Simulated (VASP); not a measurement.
# AlN (Cm) in VASP: further runs, part 2 of 2

VASP 6.6.1.

## (4) Single point, PBEsol (atom 1 (Al) moved by -0.504 Å along [1 1 0] and -0.630 Å along [0 0 1])

File INCAR:

```
PREC = Accurate
ENCUT = 520
EDIFF = 1E-6
ISMEAR = 0
SIGMA = 0.05
LREAL = False
LASPH = True
NELM = 100
ALGO = Normal
ISIF = 2
LWAVE = False
LCHARG = False
GGA = PS
NBANDS = 26
```

File KPOINTS:

```
Automatic mesh
0
Gamma
  6 6 6
```

File POSCAR:

```
AlN
1.0
    4.3771405283      0.0000000000      0.0000000000
    0.0000000000     -4.3771405283      0.0000000000
    0.0000000000      0.0000000000     -4.3771405283
Al N
4 4
Direct
   -0.0814188659      0.1439295805     -0.0814188659
    0.5000000000      0.5000000000      0.0000000000
    0.5000000000      0.0000000000      0.5000000000
    0.0000000000      0.5000000000      0.5000000000
    0.7500000000      0.7500000000      0.7500000000
    0.2500000000      0.2500000000      0.7500000000
    0.2500000000      0.7500000000      0.2500000000
    0.7500000000      0.2500000000      0.2500000000
```

Potentials or basis: VASP PAW PBE potentials, release 64 (Al, N).

Run with:

```
$ cat potpaw_PBE.64/Al/POTCAR potpaw_PBE.64/N/POTCAR > POTCAR
$ mpirun -np 1 vasp_std > vasp.out
```

OUTCAR:

```text
PREC = Accurate
   ENCUT = 520
   EDIFF = 1E-6
   ISMEAR = 0
   LREAL = False
   LASPH = True
   NELM = 100
   ISIF = 2
   GGA = PS

 ion  position               nearest neighbor table
   1  0.919  0.144  0.919-   6 1.69   8 1.69   5 2.02   4 2.43   2 2.43   3 2.67   2 3.01   4 3.01
                             3 3.20   3 3.20
   2  0.500  0.500  0.000-   5 1.90   6 1.90   7 1.90   8 1.90   1 2.43   1 3.01   4 3.10   3 3.10
                             4 3.10   3 3.10   3 3.10   3 3.10   4 3.10   4 3.10
   3  0.500  0.000  0.500-   5 1.90   6 1.90   7 1.90   8 1.90   1 2.67   2 3.10   4 3.10   2 3.10
                             2 3.10   4 3.10   2 3.10   4 3.10   4 3.10   1 3.20   1 3.20
   4  0.000  0.500  0.500-   5 1.90   6 1.90   7 1.90   8 1.90   1 2.43   1 3.01   3 3.10   2 3.10
                             2 3.10   3 3.10   2 3.10   3 3.10   2 3.10   3 3.10
   5  0.750  0.750  0.750-   2 1.90   3 1.90   4 1.90   1 2.02
   6  0.250  0.250  0.750-   1 1.69   2 1.90   3 1.90   4 1.90
   7  0.250  0.750  0.250-   2 1.90   3 1.90   4 1.90
   8  0.750  0.250  0.250-   1 1.69   2 1.90   3 1.90   4 1.90

  LATTYP: Found a simple cubic cell.
 ALAT       =     4.3771405283

  Lattice vectors:

 A1 = (   4.3771405283,   0.0000000000,   0.0000000000)
 A2 = (   0.0000000000,  -4.3771405283,   0.0000000000)
 A3 = (   0.0000000000,   0.0000000000,  -4.3771405283)

Analysis of symmetry for initial positions (statically):
=====================================================================
 Subroutine PRICEL returns:
 Original cell was already a primitive cell.

 Routine SETGRP: Setting up the symmetry group for a
 simple cubic supercell.

 Subroutine GETGRP returns: Found  2 space group operations
 (whereof  2 operations were pure point group operations)
 out of a pool of 48 trial point group operations.

The static configuration has the point symmetry C_1h.

Analysis of symmetry for dynamics (positions and initial velocities):
=====================================================================
 Subroutine PRICEL returns:
 Original cell was already a primitive cell.

 Routine SETGRP: Setting up the symmetry group for a
 simple cubic supercell.

 Subroutine GETGRP returns: Found  2 space group operations
 (whereof  2 operations were pure point group operations)
 out of a pool of 48 trial point group operations.

The dynamic configuration has the point symmetry C_1h.

 Subroutine INISYM returns: Found  2 space group operations
 (whereof  2 operations are pure point group operations),
 and found     1 'primitive' translations

----------------------------------------------------------------------------------------

                                     Primitive cell

  volume of cell :      83.8632

  direct lattice vectors                    reciprocal lattice vectors
     4.377140528  0.000000000  0.000000000     0.228459652  0.000000000  0.000000000
     0.000000000 -4.377140528  0.000000000     0.000000000 -0.228459652  0.000000000
     0.000000000  0.000000000 -4.377140528     0.000000000  0.000000000 -0.228459652

[... 53 lines left out ...]
  0.166667  0.000000  0.000000      4.000000
  0.000000  0.166667  0.000000      2.000000
  0.333333  0.000000  0.000000      4.000000
  0.000000  0.333333  0.000000      2.000000
  0.500000  0.000000  0.000000      2.000000
[... 16 lines left out ...]
 -0.333333  0.333333  0.000000      4.000000
 -0.333333  0.000000  0.333333      2.000000
 [... further k-points ...]
   k-points           NKPTS =     68   k-points in BZ     NKDIM =     68   number of bands    NBANDS=     26
   number of dos      NEDOS =    301   number of ions     NIONS =      8
   total plane-waves  NPLWV =  46656
   dimension x,y,z NGX =    36 NGY =   36 NGZ =   36
   dimension x,y,z NGXF=    72 NGYF=   72 NGZF=   72
   ions per type =               4   4
   NGX,Y,Z   is equivalent  to a cutoff of  13.67, 13.67, 13.67 a.u.
   NGXF,Y,Z  is equivalent  to a cutoff of  27.35, 27.35, 27.35 a.u.
 SYSTEM =  unknown system
   PREC   = accura    normal or accurate (medium, high low for compatibility)
   ISTART =      0    job   : 0-new  1-cont  2-samecut
   ICHARG =      2    charge: 1-file 2-atom 10-const
   ISPIN  =      1    spin polarized calculation?
   LNONCOLLINEAR =      F non collinear calculations
   LSORBIT =      F    spin-orbit coupling
   LASPH  =      T    aspherical Exc in radial PAW
   ENCUT  =  520.0 eV  38.22 Ry    6.18 a.u.   8.14  8.14  8.14*2*pi/ulx,y,z
   NELM   =    100;   NELMIN=  2; NELMDL= -5     # of ELM steps
   EDIFF  = 0.1E-05   stopping-criterion for ELM
   LREAL  =      F    real-space projection
   EDIFFG = 0.1E-04   stopping-criterion for IOM
   NSW    =      0    number of steps for IOM
   IBRION =     -1    ionic relax: 0-MD 1-quasi-New 2-CG
   NFREE  =      0    steps in history (QN), initial steepest desc. (CG)
   ISIF   =      2    stress and relaxation
   ISYM   =      2    0-nonsym 1-usesym 2-fastsym
   POTIM  = 0.5000    time-step for ionic-motion
   TEBEG  =    0.0;   TEEND  =   0.0 temperature during run
   PSTRESS=    0.0 pullay stress
   NELECT =      32.0000    total number of electrons
   NUPDOWN=      -1.0000    fix difference up-down
   EMIN   =  10.00;   EMAX   =-10.00  energy-range for DOS
   EFERMI =   0.00;   METHOD = LEGACY
   ISMEAR =     0;   SIGMA  =   0.05  broadening in eV -4-tet -1-fermi 0-gaus
   EFERMI_NEDOS =   21; number of points for ismear=-14 and -15
   IALGO  =     38    algorithm
   IMIX   =      4    mixing-type and parameters
     AMIX     =   0.40;   BMIX     =  1.00
     AMIX_MAG =   1.60;   BMIX_MAG =  1.00
  volume/ion in A,a.u.               =      10.48        70.74
  Fermi-wavevector in a.u.,A,eV,Ry     =   1.187411  2.243881 19.183459  1.409944
  Thomas-Fermi vector in A             =   2.323563
   LORBIT       =      0    0 simple, 1 ext, 2 COOP (PROOUT), +10 PAW based schemes
   GGA     = PS    functional components
   LHFCALC =     F    Hartree Fock is set to
   AEXX    =    0.0000 exact exchange contribution
   IVDW    =     0    specifies the selected vdW correction
   LEPSILON=     F    determine dielectric tensor
   LRPA    =     F    only Hartree local field effects (RPA)
 non-spin polarized calculation
 Gauss-broadening in eV      SIGMA  =   0.05
  energy-cutoff  :      520.00
  volume of cell :       83.86
 maximum number of plane-waves:      2301
 NGX is ok and might be reduce to    36

 number of electron      31.9999993 magnetization

 Free energy of the ion-electron system (eV)
  ---------------------------------------------------
  ext. energy  EPLUGINS =         0.00000000
  ---------------------------------------------------
  free energy    TOTEN  =       -58.49299238 eV

  energy without entropy =      -58.49096451  energy(sigma->0) =      -58.49197845

 E-fermi :   6.9474     XC(G=0): -11.0920

 val. band max:        6.9437684500   @ k =   0.5000   0.3333   0.3333
 cond. band min:       6.9597272612   @ k =  -0.3333   0.5000   0.3333
 fundamental gap:      0.0159588112
 Fermi energy:         6.9474341484

 k-point     1 :       0.0000    0.0000    0.0000
  band No.  band energies     occupation
      1      -9.5886      2.00000
      2      -7.3705      2.00000
      3      -6.7675      2.00000
      4      -5.3396      2.00000
      5       0.1659      2.00000
      6       0.2449      2.00000
[... 685 lines left out ...]
     25      16.7822      0.00000
     26      16.9070      0.00000

 [... further k-points ...]

------------------------ aborting loop because EDIFF is reached ----------------------------------------

  FORCE on cell =-STRESS in cart. coord.  units (eV):
  Direction    XX          YY          ZZ          XY          YZ          ZX
  --------------------------------------------------------------------------------------
  -------------------------------------------------------------------------------------
  Total        7.6160322     -0.1658979      7.6160322      0.9601600     -0.9601599      3.7462812
  in kB      145.5016378     -3.1694221    145.5016378     18.3435216    -18.3435193     71.5713954
  external PRESSURE =      95.9446178 kB  Pullay stress =       0.0000000 kB

 VOLUME and BASIS-vectors are now :
 -----------------------------------------------------------------------------
  energy-cutoff  :      520.00
  volume of cell :       83.86
      direct lattice vectors                 reciprocal lattice vectors
     4.377140528  0.000000000  0.000000000     0.228459652  0.000000000  0.000000000
     0.000000000 -4.377140528  0.000000000     0.000000000 -0.228459652  0.000000000
     0.000000000  0.000000000 -4.377140528     0.000000000  0.000000000 -0.228459652

 POSITION                                       TOTAL-FORCE (eV/Angst)
 -----------------------------------------------------------------------------------
      4.02076     -0.63000     -4.02076         1.625386      7.459322     -1.625386
      2.18857     -2.18857      0.00000        -2.504537     -3.049983     -1.363204
      2.18857      0.00000     -2.18857        -1.682918      1.700704      1.682918
      0.00000     -2.18857     -2.18857         1.363204     -3.049983      2.504537
      3.28286     -3.28286     -3.28286         0.042733     -0.725438     -0.042733
      1.09429     -1.09429     -3.28286         2.364693     -1.386512      1.595156
      1.09429     -3.28286     -1.09429         0.386595      0.438402     -0.386595
      3.28286     -1.09429     -1.09429        -1.595156     -1.386512     -2.364693
 -----------------------------------------------------------------------------------
    total drift:                                0.000183      0.000113     -0.000183

  FREE ENERGIE OF THE ION-ELECTRON SYSTEM (eV)
  ---------------------------------------------------
  free  energy   TOTEN  =       -58.4929923834 eV

  energy  without entropy=      -58.4909645113  energy(sigma->0) =      -58.49197845
```

Run time: 2.3 min. Hardware: 1 thread of Intel Xeon Platinum 8375C at 2.90GHz (Ice Lake), shared host; peak memory 0.26 GiB.

Results:

* Free energy: -58.4930 eV
* Pressure: 9.6 GPa
* Largest force: 7.805 eV/Å
* Band gap on the k mesh: zero (bands 16 and 17 overlap by 0.38 eV)

Forces on the atoms (eV/Å):
```
Al   1.625  7.459 -1.625
Al  -2.505 -3.050 -1.363
Al  -1.683  1.701  1.683
Al   1.363 -3.050  2.505
N    0.043 -0.725 -0.043
N    2.365 -1.387  1.595
N    0.387  0.438 -0.387
N   -1.595 -1.387 -2.365
```

Caveat: the cell differs from its parent crystal (atom 1 (Al) moved by -0.504 Å along [1 1 0] and -0.630 Å along [0 0 1]); the stress differs along the axes, from -0 to 15 GPa; semilocal functionals underestimate gaps, and a narrow one can read as zero; the PAW data sets were made with another functional, which shifts forces and pressure a little.

## (5) Single point, PBEsol (atom 1 (Al) moved by -0.630 Å along [1 1 0] and -0.252 Å along [0 0 1])

File INCAR:

```
  PREC = Accurate
  ENCUT = 520
  EDIFF = 1E-6
  ISMEAR = 0
  SIGMA = 0.05
  LREAL = F
  LASPH = T
  NELM = 80
  ALGO = Normal
  ISIF = 2
  LWAVE = F
  LCHARG = F
  GGA = PS
  NBANDS = 26
```

KPOINTS is that of step 4.

POSCAR, as its differences from that of step 4:

```diff
@@ -8,3 +8,3 @@
 Direct
-   -0.0814188659      0.1439295805     -0.0814188659
+   -0.1017735824      0.0575718322     -0.1017735824
     0.5000000000      0.5000000000      0.0000000000
```

Run with:

```
$ cat potpaw_PBE.64/Al/POTCAR potpaw_PBE.64/N/POTCAR > POTCAR
$ mpirun -np 1 vasp_std > vasp.out
```

It took 2.6 min on 1 thread of Intel Xeon Platinum 8375C at 2.90GHz (Ice Lake), shared host; peak memory 0.26 GiB.

Results (log left out):

| Property | Result |
| --- | --- |
| Free energy | -59.3455 eV |
| Pressure | 7.9 GPa |
| Largest force | 9.009 eV/Å |
| Band gap on the k mesh | zero (bands 16 and 17 overlap by 0.19 eV) |

Forces in eV/Å, atoms in the order of the input:
```
Al   6.229 -1.890 -6.229
Al  -2.111 -1.534 -1.483
Al  -2.618  1.112  2.618
Al   1.483 -1.534  2.111
N   -2.491  4.026  2.491
N   -0.258 -0.201  0.420
N    0.188  0.222 -0.188
N   -0.420 -0.201  0.258
```

Stress tensor (GPa, compression positive):
```
 4.20 -4.21 -4.39
-4.21 15.28  4.21
-4.39  4.21  4.20
```

Levels at points of the mesh, in eV from the Fermi level:
```
           k point  band 14  band 15  band 16  band 17  band 18  band 19
(0.00, 0.00, 0.00)    -0.92    -0.88    -0.69     0.03     2.88     3.03
(0.50, 0.00, 0.00)    -2.66    -1.40    -0.69     2.14     5.26     5.54
(0.00, 0.50, 0.00)    -2.34    -1.56    -0.85     1.84     5.21     5.47
(0.50, 0.50, 0.00)    -1.94    -1.08    -0.32     3.63     6.13     6.94
(0.50, 0.00, 0.50)    -1.50    -1.28    -0.57     3.79     6.19     6.92
(0.50, 0.50, 0.50)    -0.91    -0.84     0.14     4.80     4.97     5.35
```

Caveat: the cell differs from its parent crystal (atom 1 (Al) moved by -0.630 Å along [1 1 0] and -0.252 Å along [0 0 1]); the stress differs along the axes, from 4 to 15 GPa; semilocal functionals underestimate gaps, and a narrow one can read as zero; the PAW data sets were made with another functional, which shifts forces and pressure a little.

## (6) Single point, PBEsol (atom 1 (Al) moved by -0.252 Å along [1 1 0] and -0.630 Å along [0 0 1])

File INCAR:

```
SYSTEM = AlN
PREC     = Accurate       ! precision mode
ENCUT    = 520            ! plane-wave cutoff, eV
EDIFF    = 1E-7           ! SCF threshold, eV
ISMEAR   = 0              ! smearing method
SIGMA    = 0.05           ! smearing width, eV
LREAL    = .False.        ! projectors in reciprocal space
LASPH    = .True.         ! aspherical terms in the spheres
NELM     = 60             ! most SCF steps
ALGO     = Normal         ! electronic algorithm
ISIF     = 2              ! what is computed and relaxed
LWAVE    = .False.        ! write WAVECAR
LCHARG   = .False.        ! write CHGCAR
GGA      = PS             ! functional
NBANDS   = 26             ! bands
```

File KPOINTS:

```
Automatic mesh
0
Gamma
  6 6 6
  0 0 0
```

POSCAR, as its differences from that of step 5:

```diff
@@ -8,3 +8,3 @@
 Direct
-   -0.1017735824      0.0575718322     -0.1017735824
+   -0.0407094330      0.1439295805     -0.0407094330
     0.5000000000      0.5000000000      0.0000000000
```

Potentials or basis: VASP PAW PBE potentials, release 64 (Al, N).

Run with:

```
$ cat potpaw_PBE.64/Al/POTCAR potpaw_PBE.64/N/POTCAR > POTCAR
$ mpirun -np 1 vasp_std > vasp.out
```

Wall time 2.7 min (1 thread of Intel Xeon Platinum 8375C at 2.90GHz (Ice Lake), shared host); peak memory 0.26 GiB.

The run converged. Its results:

- Free energy: -58.8462 eV
- Pressure: 10.9 GPa
- Largest force: 8.815 eV/Å
- Band gap on the k mesh: zero (bands 16 and 17 overlap by 0.12 eV)

Forces in eV/Å, atoms in the order of the input:
```
Al   0.475  8.789 -0.475
Al  -1.404 -2.823 -0.781
Al  -0.867  1.719  0.867
Al   0.781 -2.823  1.404
N    0.177 -0.748 -0.177
N    3.663 -2.068  2.908
N    0.082  0.022 -0.082
N   -2.908 -2.068 -3.663
```

Stress tensor (GPa, compression positive):
```
18.44  1.09 13.14
 1.09 -4.11 -1.09
13.14 -1.09 18.44
```

Levels at points of the mesh, in eV from the Fermi level:
```csv
k point,band 12,band 13,band 14,band 15,band 16,band 17,band 18,band 19,band 20,band 21
"(0.00, 0.00, 0.00)",-2.52,-2.47,-0.94,-0.92,-0.17,-0.09,1.97,3.34,3.54,6.10
"(0.50, 0.00, 0.00)",-2.73,-2.38,-2.05,-1.69,-1.04,2.29,4.32,5.79,5.89,7.54
"(0.00, 0.50, 0.00)",-3.39,-3.24,-2.95,-1.31,-0.64,2.82,4.65,5.65,5.80,7.64
"(0.50, 0.50, 0.00)",-2.38,-2.32,-1.53,-1.34,-0.71,4.19,6.06,6.46,7.28,7.63
"(0.50, 0.00, 0.50)",-3.15,-2.56,-2.53,-0.93,-0.19,3.94,6.22,6.55,7.02,7.66
"(0.50, 0.50, 0.50)",-1.68,-1.41,-1.06,-0.83,0.03,4.61,5.42,5.81,5.97,6.63
```

Caveat: the cell differs from its parent crystal (atom 1 (Al) moved by -0.252 Å along [1 1 0] and -0.630 Å along [0 0 1]); the stress differs along the axes, from -4 to 18 GPa; semilocal functionals underestimate gaps, and a narrow one can read as zero; the PAW data sets were made with another functional, which shifts forces and pressure a little.

## (7) Overview

| cell | gap on the mesh (eV) | pressure (GPa) | largest force (eV/Å) |
| --- | --- | --- | --- |
| as given, atomic positions A | none | 10.8 | 14.78 |
| as given, atomic positions B | none | 7.4 | 7.51 |
| as given, atomic positions C | none | 9.6 | 7.81 |
| as given, atomic positions D | none | 7.9 | 9.01 |
| as given, atomic positions E | none | 10.9 | 8.81 |

Alike in all rows: task single point; level PBEsol; potentials or basis VASP PAW PBE potentials, release 64 (Al, N); no spin polarisation; k mesh 6 × 6 × 6; cutoff (eV) 520; smearing gaussian 0.05 eV.

Caveats: semilocal functionals underestimate gaps, and a narrow one can read as zero; the PAW data sets were made with another functional, which shifts forces and pressure a little; the stress differs along the axes, from 5 to 23 GPa (at least some runs); the stress differs along the axes, from -0 to 11 GPa (at least some runs); the stress differs along the axes, from -0 to 15 GPa (at least some runs); the stress differs along the axes, from 4 to 15 GPa (at least some runs); the stress differs along the axes, from -4 to 18 GPa (at least some runs).

Absolute energies hang on the potentials; compare differences alone.

The gap in the log of VASP goes by the Fermi energy; the results here count the filled bands.